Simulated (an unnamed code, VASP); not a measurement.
**Ru: VASP beside the unnamed code**

File INCAR:

```
SYSTEM = Ru
PREC = Accurate
ENCUT = 520
EDIFF = 1E-7
ISMEAR = -1
SIGMA = 0.1
LREAL = .False.
LASPH = .True.
NELM = 60
ALGO = Normal
ISIF = 2
LWAVE = .False.
LCHARG = .False.
NBANDS = 13
```

Contents of KPOINTS:

```
regular mesh
0
Gamma
  17 17 17
  0 0 0
```

The input POSCAR:

```
Ru
1.0
   -1.5200994049      1.5200994049      1.5200994049
    1.5200994049     -1.5200994049      1.5200994049
    1.5200994049      1.5200994049     -1.5200994049
Ru
1
Direct
    0.0000000000      0.0000000000      0.0000000000
```

Input for the unnamed code:

```yaml
crystal:
  lattice:
    - [-1.5200994049, 1.5200994049, 1.5200994049]
    - [1.5200994049, -1.5200994049, 1.5200994049]
    - [1.5200994049, 1.5200994049, -1.5200994049]
  atoms:
    - { symbol: Ru, position: [0.0, 0.0, 0.0] }
hamiltonian:
  xc: lda
  pseudopotentials:
    kind: paw
    paw:
      Ru: "pseudopotentials/Ru.paw"
basis:
  ecutwfc: 420
  fft_grid_basis: typed
kpoints:
  mp_grid: { grid: [17, 17, 17], shift: [0, 0, 0] }
magnetization:
  spin_polarized: false
scf:
  occupations: { method: fermi_dirac, width: 0.1 }
  lower_state_search: "off"
output:
  stress: true
```

Alike in both runs: task single point; functional LDA; k mesh 17 × 17 × 17; occupations fermi-dirac, width 0.1 eV; no spin polarisation.

|  | VASP | unnamed code |
| --- | --- | --- |
| version | VASP 6.6.1 | unnamed code |
| potentials or method | VASP PAW LDA potentials, release 64 (Ru_pv), cutoff 520 eV | plane waves (420 eV) with PAW, scalar-relativistic |
| valence electrons in the cell | 14 | 16 |

```tsv
	VASP	unnamed code	unnamed code less VASP
pressure (GPa)	-10.9	-11.6	-0.73
```

LDA's correlation is that of Perdew and Zunger in VASP and of Perdew and Wang (1992) in the unnamed code. VASP's potentials hold 14 valence electrons a cell and the unnamed code's 16, so a difference there can come from the potentials and not from the codes.

How long it took:

- unnamed code: 0.97 s of wall time on 2 threads of an Arm Neoverse V1.

Each time is that of a single run on a host shared with other jobs, which can slow it. A run may also have computed things that aren't shown. The unnamed code was a development build. These times show the scale of the cost.
